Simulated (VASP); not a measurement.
Set up this calculation in VASP 6.6.1, as the native input.

* Task: single point
* Functional: PBE
* Potentials or basis: VASP PAW PBE potentials, release 64 (Ge_d)
* Cutoff: 500 eV
* k mesh: 12 × 8 × 10
* Occupations: gaussian, width 0.1 eV
* Spin: no spin polarisation
* Dipole correction: no
* Further INCAR settings: ALGO = Normal; EDIFF = 1e-06; NBANDS = 36

The structure of Ge lies in POSCAR:

```
Ge
1.0
    3.8492408839      0.0000000000      0.0000000000
    0.0000000000      5.4436486860      0.0000000000
    0.0000000000      0.0000000000      4.2632841469
Ge
4
Direct
    0.0000000000      0.0000000000      0.0000000000
    0.5000000000      0.2500000000      0.0000000000
    0.5000000000      0.5000000000      0.5000042000
    0.0000000000      0.7500000000      0.5000042000
```

The input as run:

INCAR

```
SYSTEM = Ge
  ALGO = Normal
  EDIFF = 1E-6
  ENCUT = 500
  GGA = PE
  GGA_COMPAT = .FALSE.
  ISIF = 2
  ISMEAR = 0
  LASPH = .TRUE.
  LCHARG = .TRUE.
  LELF = .TRUE.
  LREAL = .FALSE.
  LVHAR = .TRUE.
  LWAVE = .FALSE.
  NBANDS = 36
  NELM = 120
  PREC = Accurate
  SIGMA = 0.1
```

KPOINTS

```
k-points
0
G
  12 8 10
  0 0 0
```

Potentials or basis: VASP PAW PBE potentials, release 64 (Ge_d).

Command:

```sh
$ cat potpaw_PBE.64/Ge_d/POTCAR > POTCAR
$ mpirun -np 1 vasp_std > vasp.out
```

It gave:

| Property | Result |
| --- | --- |
| Pressure | 5.6 GPa |
| Largest force | 1.028 eV/Å |
| Band gap on the k mesh | zero (bands 28 and 29 overlap by 0.27 eV) |

Caveat: the stress differs along the axes, from -4 to 14 GPa; semilocal functionals underestimate gaps, and a narrow one can read as zero; forces of over 1 eV/Å act on the atoms, so gaps and moduli don't describe the material at rest.

Wall time 6.3 min on 1 thread of Oxide Virtual Turin-like Processor (shared host), peak memory 0.48 GiB.
